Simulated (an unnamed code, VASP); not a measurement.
## Two plane-wave programs on Ge

The input INCAR:

```
PREC = Accurate
ENCUT = 520
EDIFF = 1E-7
ISMEAR = 0
SIGMA = 0.15
LREAL = False
LASPH = True
NELM = 60
ALGO = Normal
ISIF = 2
LWAVE = False
LCHARG = False
GGA = PS
NBANDS = 36
```

File KPOINTS:

```
Automatic mesh
0
Gamma
  12 12 8
```

POSCAR

```
Ge
1.0
    3.9969678642      0.0000000000      0.0000000000
   -1.9984839321      3.4614757085      0.0000000000
    0.0000000000      0.0000000000      6.5963651330
Ge
4
Direct
    0.6666666667      0.3333333333      0.0799667038
    0.3333333333      0.6666666667      0.5458570092
    0.6666666667      0.3333333333      0.4541429908
    0.3333333333      0.6666666667      0.9200332962
```

Input for the unnamed code:

```yaml
crystal:
  lattice:
    - [3.9969678642, 0.0, 0.0]
    - [-1.9984839321, 3.4614757085, 0.0]
    - [0.0, 0.0, 6.596365133]
  atoms:
    - { symbol: Ge, position: [0.6666666667, 0.3333333333, 0.0799667038] }
    - { symbol: Ge, position: [0.3333333333, 0.6666666667, 0.5458570092] }
    - { symbol: Ge, position: [0.6666666667, 0.3333333333, 0.4541429908] }
    - { symbol: Ge, position: [0.3333333333, 0.6666666667, 0.9200332962] }
basis:
  ecutwfc: 420
kpoints:
  mp_grid: { grid: [12, 12, 8] }
hamiltonian:
  xc: pbesol
scf:
  occupations: { method: gaussian, width: 0.15 }
output:
  forces: true
  stress: true
  eigenvalues: true
```

Change from the starting cell: mode 6 (211.4 1/cm) frozen in, largest displacement +0.113 Å.

Alike in both runs: task single point; functional PBEsol; k mesh 12 × 12 × 8; occupations gaussian, width 0.15 eV; no spin polarisation.

|  | VASP | unnamed code |
| --- | --- | --- |
| version | VASP 6.6.1 | unnamed code |
| potentials or method | VASP PAW PBE potentials, release 64 (Ge_d) | scalar-relativistic, plane waves, PAW |
| plane-wave cutoff (eV) | 520 | 420 |
| valence electrons in the cell | 56 | 56 |

|  | VASP | unnamed code | unnamed code less VASP |
| --- | --- | --- | --- |
| gap on the k mesh at the Fermi level (eV) | none | none | - |
| pressure (GPa) | 0.2 | 0.3 | +0.07 |
| traceless stress, the component that is largest in VASP (GPa) | -0.87 | -0.87 | -0.007 |
| rms of the force components (eV/Å) | 0.713 | 0.712 | -0.0009 |

VASP's potentials were made for PBE, not for PBEsol. Atom by atom the forces differ by 0.001 eV/Å (rms over components). A gap of «none» marks a metal or a gap that the smearing closes.

Cost of the runs:

- unnamed code: 8.7 s of wall time on 2 threads of an AMD EPYC 7R43 (Zen 3), started by `dft run input.yaml --threads 2 --pin off --max-ram 5120MiB --backend cpu --events-out ev --progress --plain --runs-dir out`.

Each time is that of a single run on a host shared with other jobs, which can slow it. A time includes anything else that the run computed. The unnamed code was a development build.
